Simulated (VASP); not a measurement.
# SnO in VASP: single point with PBE+D3(BJ)

Aim: the single point of SnO with PBE+D3(BJ).

All numbers are computed with VASP 6.6.1; they aren't measurements. Logs are shortened: lines on timing, memory, paths and dates and some standing lists are left out, and cuts for length are marked.

### 1 The cell of the first run

The cell holds a slab with vacuum, 8 atoms: a = 3.820 Å, b = 3.820 Å, c = 22.226 Å, α = 90.00°, β = 90.00°, γ = 90.00°.

### 2 Single point, PBE+D3(BJ) (layers slid over each other, then relaxed in part)

File INCAR:

```
SYSTEM = SnO
PREC = Accurate ; ENCUT = 520
EDIFF = 1E-6 ; ISMEAR = 0
SIGMA = 0.05 ; LREAL = .FALSE.
LASPH = .TRUE. ; NELM = 120
ALGO = Normal ; ISIF = 2
LWAVE = .FALSE. ; LCHARG = .FALSE.
LDIPOL = .TRUE. ; IDIPOL = 3
DIPOL = 0.5 0.5 0.393 ; GGA = PE
IVDW = 12 ; NBANDS = 50
GGA_COMPAT = .FALSE. ; NELMDL = -8
```

File KPOINTS:

```
regular mesh
0
G
  7 7 1
  0 0 0
```

File POSCAR:

```
SnO
1.0
    3.8201713480      0.0000000000      0.0000000000
    0.0000000000      3.8201713480      0.0000000000
    0.0000000000      0.0000000000     22.2260704682
Sn O
4 4
Direct
    0.5000000000      0.0000000000      0.2024649389
    0.0000000000      0.5000000000      0.3086350944
    0.1666666667      0.8333333333      0.4779986255
    0.6666666667      0.3333333333      0.5841643709
    0.0000000000      0.0000000000      0.2555715351
    0.5000000000      0.5000000000      0.2555846431
    0.6666666667      0.8333333333      0.5310533680
    0.1666666667      0.3333333333      0.5310664172
```

Potentials or basis: VASP PAW PBE potentials, release 64 (Sn_d, O).

The run is started by

```console
$ cat potpaw_PBE.64/Sn_d/POTCAR potpaw_PBE.64/O/POTCAR > POTCAR
$ mpirun -np 1 vasp_std > vasp.out
```

OUTCAR:

```text
SYSTEM = SnO
   PREC = Accurate
   ENCUT = 520
   EDIFF = 1E-6
   ISMEAR = 0
   LREAL = .FALSE.
   LASPH = .TRUE.
   NELM = 120
   ISIF = 2
   GGA = PE
   IVDW = 12
   NELMDL = -8
 IVDW          = 12

 ion  position               nearest neighbor table
   1  0.500  0.000  0.202-   5 2.25   5 2.25   6 2.25   6 2.25   2 3.59   2 3.59   2 3.59   2 3.59

   2  0.000  0.500  0.309-   6 2.24   6 2.24   5 2.24   5 2.24   1 3.59   1 3.59   1 3.59   1 3.59

   3  0.167  0.833  0.478-   7 2.24   7 2.24   8 2.24   8 2.24   4 3.59   4 3.59   4 3.59   4 3.59

   4  0.667  0.333  0.584-   8 2.25   8 2.25   7 2.25   7 2.25   3 3.59   3 3.59   3 3.59   3 3.59

   5  0.000  0.000  0.256-   2 2.24   2 2.24   1 2.25   1 2.25
   6  0.500  0.500  0.256-   2 2.24   2 2.24   1 2.25   1 2.25
   7  0.667  0.833  0.531-   3 2.24   3 2.24   4 2.25   4 2.25
   8  0.167  0.333  0.531-   3 2.24   3 2.24   4 2.25   4 2.25

  LATTYP: Found a simple tetragonal cell.
 ALAT       =     3.8201713480
 C/A-ratio  =     5.8180820815

  Lattice vectors:

 A1 = (   3.8201713480,   0.0000000000,   0.0000000000)
 A2 = (   0.0000000000,   3.8201713480,   0.0000000000)
 A3 = (   0.0000000000,   0.0000000000,  22.2260704682)

Analysis of symmetry for initial positions (statically):
=====================================================================
 Subroutine PRICEL returns:
 Original cell was already a primitive cell.

 Routine SETGRP: Setting up the symmetry group for a
 simple tetragonal supercell.

 Subroutine GETGRP returns: Found  2 space group operations
 (whereof  1 operations were pure point group operations)
 out of a pool of 16 trial point group operations.

The static configuration has the point symmetry C_1 .
 The point group associated with its full space group is S_2 .

Analysis of symmetry for dynamics (positions and initial velocities):
=====================================================================
 Subroutine PRICEL returns:
 Original cell was already a primitive cell.

 Routine SETGRP: Setting up the symmetry group for a
 simple tetragonal supercell.

 Subroutine GETGRP returns: Found  2 space group operations
 (whereof  1 operations were pure point group operations)
 out of a pool of 16 trial point group operations.

The dynamic configuration has the point symmetry C_1 .
 The point group associated with its full space group is S_2 .

 Subroutine INISYM returns: Found  2 space group operations
 (whereof  1 operations are pure point group operations),
 and found     1 'primitive' translations

----------------------------------------------------------------------------------------

                                     Primitive cell

  volume of cell :     324.3608

  direct lattice vectors                    reciprocal lattice vectors
     3.820171348  0.000000000  0.000000000     0.261768363  0.000000000  0.000000000
     0.000000000  3.820171348  0.000000000     0.000000000  0.261768363  0.000000000
     0.000000000  0.000000000 22.226070468     0.000000000  0.000000000  0.044992209

  length of vectors
     3.820171348  3.820171348 22.226070468     0.261768363  0.261768363  0.044992209

  position of ions in fractional coordinates (direct lattice)
     0.500000000  0.000000000  0.202464939
     0.000000000  0.500000000  0.308635094
     0.166666667  0.833333333  0.477998625
     0.666666667  0.333333333  0.584164371
     0.000000000  0.000000000  0.255571535
     0.500000000  0.500000000  0.255584643
     0.666666667  0.833333333  0.531053368
     0.166666667  0.333333333  0.531066417

  ion indices of the primitive-cell ions
   primitive index   ion index
                 1           1
                 2           2
                 3           3
                 4           4
                 5           5
                 6           6
                 7           7
                 8           8

----------------------------------------------------------------------------------------

 KPOINTS: regular mesh

Automatic generation of k-mesh.
 Grid dimensions read from file:
 generate k-points for:    7    7    1

 Generating k-lattice:

  Cartesian coordinates                     Fractional coordinates (reciprocal lattice)
     0.037395480  0.000000000  0.000000000     0.142857143  0.000000000  0.000000000
     0.000000000  0.037395480  0.000000000     0.000000000  0.142857143  0.000000000
     0.000000000  0.000000000  0.044992209     0.000000000  0.000000000  1.000000000

  Length of vectors
     0.037395480  0.037395480  0.044992209

  Shift w.r.t. Gamma in fractional coordinates (k-lattice)
     0.000000000  0.000000000  0.000000000

 Subroutine IBZKPT returns following result:
 ===========================================

 Found     25 irreducible k-points:

 Following reciprocal coordinates:
            Coordinates               Weight
  0.000000  0.000000  0.000000      1.000000
  0.142857  0.000000  0.000000      2.000000
  0.000000  0.142857  0.000000      2.000000
  0.285714  0.000000  0.000000      2.000000
  0.000000  0.285714  0.000000      2.000000
  0.428571  0.000000  0.000000      2.000000
[... 16 lines left out ...]
  0.285714  0.428571  0.000000      2.000000
  0.428571  0.428571  0.000000      2.000000
   k-points           NKPTS =     25   k-points in BZ     NKDIM =     25   number of bands    NBANDS=     50
   number of dos      NEDOS =    301   number of ions     NIONS =      8
   total plane-waves  NPLWV = 131712
   dimension x,y,z NGX =    28 NGY =   28 NGZ =  168
   dimension x,y,z NGXF=    56 NGYF=   56 NGZF=  336
   ions per type =               4   4
   NGX,Y,Z   is equivalent  to a cutoff of  12.19, 12.19, 12.57 a.u.
   NGXF,Y,Z  is equivalent  to a cutoff of  24.37, 24.37, 25.13 a.u.
 SYSTEM =  SnO
   PREC   = accura    normal or accurate (medium, high low for compatibility)
   ISTART =      0    job   : 0-new  1-cont  2-samecut
   ICHARG =      2    charge: 1-file 2-atom 10-const
   ISPIN  =      1    spin polarized calculation?
   LNONCOLLINEAR =      F non collinear calculations
   LSORBIT =      F    spin-orbit coupling
   LASPH  =      T    aspherical Exc in radial PAW
   ENCUT  =  520.0 eV  38.22 Ry    6.18 a.u.   7.10  7.10 41.33*2*pi/ulx,y,z
   NELM   =    120;   NELMIN=  2; NELMDL= -8     # of ELM steps
   EDIFF  = 0.1E-05   stopping-criterion for ELM
   LREAL  =      F    real-space projection
   EDIFFG = 0.1E-04   stopping-criterion for IOM
   NSW    =      0    number of steps for IOM
   IBRION =     -1    ionic relax: 0-MD 1-quasi-New 2-CG
   NFREE  =      0    steps in history (QN), initial steepest desc. (CG)
   ISIF   =      2    stress and relaxation
   ISYM   =      2    0-nonsym 1-usesym 2-fastsym
   POTIM  = 0.5000    time-step for ionic-motion
   TEBEG  =    0.0;   TEEND  =   0.0 temperature during run
   PSTRESS=    0.0 pullay stress
   NELECT =      80.0000    total number of electrons
   NUPDOWN=      -1.0000    fix difference up-down
   EMIN   =  10.00;   EMAX   =-10.00  energy-range for DOS
   EFERMI =   0.00;   METHOD = LEGACY
   ISMEAR =     0;   SIGMA  =   0.05  broadening in eV -4-tet -1-fermi 0-gaus
   EFERMI_NEDOS =   21; number of points for ismear=-14 and -15
   IALGO  =     38    algorithm
   IMIX   =      4    mixing-type and parameters
     AMIX     =   0.40;   BMIX     =  1.00
     AMIX_MAG =   1.60;   BMIX_MAG =  1.00
  volume/ion in A,a.u.               =      40.55       273.61
  Fermi-wavevector in a.u.,A,eV,Ry     =   1.026665  1.940115 14.341095  1.054041
  Thomas-Fermi vector in A             =   2.160570
   LORBIT       =      0    0 simple, 1 ext, 2 COOP (PROOUT), +10 PAW based schemes
   GGA     = PE    functional components
   LHFCALC =     F    Hartree Fock is set to
   AEXX    =    0.0000 exact exchange contribution
   IVDW    =    12    specifies the selected vdW correction
   LEPSILON=     F    determine dielectric tensor
   LRPA    =     F    only Hartree local field effects (RPA)
 non-spin polarized calculation
 Gauss-broadening in eV      SIGMA  =   0.05
  energy-cutoff  :      520.00
  volume of cell :      324.36
 maximum number of plane-waves:      8769
   NGX = 15   NGY = 15   NGZ = 83

 dipolmoment           0.000000      0.000000      0.000057 electrons x Angstroem

 number of electron      79.9999995 magnetization

 dipolmoment           0.000000      0.000000     -0.000360 electrons x Angstroem

 Free energy of the ion-electron system (eV)
  ---------------------------------------------------
  ext. energy  EPLUGINS =         0.00000000
  ---------------------------------------------------
  free energy    TOTEN  =       -45.14296921 eV

  energy without entropy =      -45.14296921  energy(sigma->0) =      -45.14296921

 E-fermi :   0.1700     XC(G=0):  -5.2665

 val. band max:       -0.0667956929   @ k =  -0.1429   0.1429   0.0000
 cond. band min:       2.1543364560   @ k =   0.4286   0.0000   0.0000
 fundamental gap:      2.2211321489
 Fermi energy:         0.1699822795

 k-point     1 :       0.0000    0.0000    0.0000
  band No.  band energies     occupation
      1     -21.0586      2.00000
      2     -21.0541      2.00000
      3     -20.6951      2.00000
      4     -20.6909      2.00000
      5     -20.6588      2.00000
      6     -20.6584      2.00000
[... 42 lines left out ...]
     49       5.2022      0.00000
     50       5.2219      0.00000

 k-point     2 :       0.1429    0.0000    0.0000
  band No.  band energies     occupation
      1     -21.0497      2.00000
      2     -21.0452      2.00000
      3     -20.6960      2.00000
      4     -20.6917      2.00000
      5     -20.6602      2.00000
      6     -20.6578      2.00000
[... 1158 lines left out ...]
 k-point    24 :       0.4286    0.4286    0.0000
  band No.  band energies     occupation
      1     -20.9996      2.00000
      2     -20.9950      2.00000
      3     -20.9854      2.00000
      4     -20.9809      2.00000
      5     -20.6654      2.00000
      6     -20.6579      2.00000
[... 42 lines left out ...]
     49       6.0004      0.00000
     50       6.4443      0.00000

 [... further k-points ...]

------------------------ aborting loop because EDIFF is reached ----------------------------------------

 vacuum level on the upper side and lower side of the slab       (xc-potential included)        -0.143        -0.137

 Edisp (eV)   -1.27856

 E8    (eV) :    -0.5657

  FORCE on cell =-STRESS in cart. coord.  units (eV):
  Direction    XX          YY          ZZ          XY          YZ          ZX
  --------------------------------------------------------------------------------------
  -------------------------------------------------------------------------------------
  Total       0.34942     0.45415     0.28381     0.05690     0.47733     0.35659
  in kB       1.72594     2.24327     1.40189     0.28105     2.35775     1.76138
  external pressure =        1.79 kB  Pullay stress =        0.00 kB

 VOLUME and BASIS-vectors are now :
 -----------------------------------------------------------------------------
  energy-cutoff  :      520.00
  volume of cell :      324.36
      direct lattice vectors                 reciprocal lattice vectors
     3.820171348  0.000000000  0.000000000     0.261768363  0.000000000  0.000000000
     0.000000000  3.820171348  0.000000000     0.000000000  0.261768363  0.000000000
     0.000000000  0.000000000 22.226070468     0.000000000  0.000000000  0.044992209

 POSITION                                       TOTAL-FORCE (eV/Angst)
 -----------------------------------------------------------------------------------
      1.91009      0.00000      4.50000        -0.007000     -0.009071     -0.096583
      0.00000      1.91009      6.85975        -0.038077     -0.059294      0.095363
      0.63670      3.18348     10.62403         0.038077      0.059294     -0.095363
      2.54678      1.27339     12.98368         0.007000      0.009071      0.096583
      0.00000      0.00000      5.68035         0.013919     -0.047143      0.001504
      1.91009      1.91009      5.68064        -0.039499      0.018783      0.002004
      2.54678      3.18348     11.80323         0.039499     -0.018783     -0.002004
      0.63670      1.27339     11.80352        -0.013919      0.047143     -0.001504
 -----------------------------------------------------------------------------------
    total drift:                                0.000052      0.000009     -0.248493

  FREE ENERGIE OF THE ION-ELECTRON SYSTEM (eV)
  ---------------------------------------------------
  free  energy   TOTEN  =       -46.4215316178 eV

  energy  without entropy=      -46.4215316178  energy(sigma->0) =      -46.42153162

 vacuum level on the upper side and lower side of the slab         4.806         4.811
```

Wall time 17 min (1 thread of Oxide Virtual Turin-like, shared host); peak memory 0.5 GiB.

What came out:

```
Free energy                : -46.4215 eV
Largest force              : 0.119 eV/Å
Band gap on the k mesh     : 2.22 eV (least direct gap 2.47 eV)
Dispersion energy per atom : -0.160 eV
```

Forces in eV/Å, atoms in the order of the input:
```
Sn  -0.007 -0.009 -0.097
Sn  -0.038 -0.059  0.095
Sn   0.038  0.059 -0.095
Sn   0.007  0.009  0.097
O    0.014 -0.047  0.002
O   -0.039  0.019  0.002
O    0.039 -0.019 -0.002
O   -0.014  0.047 -0.002
```

Levels at points of the mesh, in eV from the valence-band top:
```tsv
k point	band 36	band 37	band 38	band 39	band 40	band 41	band 42	band 43	band 44	band 45
(0.00, 0.00, 0.00)	-2.09	-2.08	-2.08	-0.82	-0.04	2.43	2.72	2.73	3.95	4.76
```

Caveat: the cell differs from its parent crystal (layers slid over each other, then relaxed in part); spin-orbit coupling is left out, which moves the levels of the heavy elements.
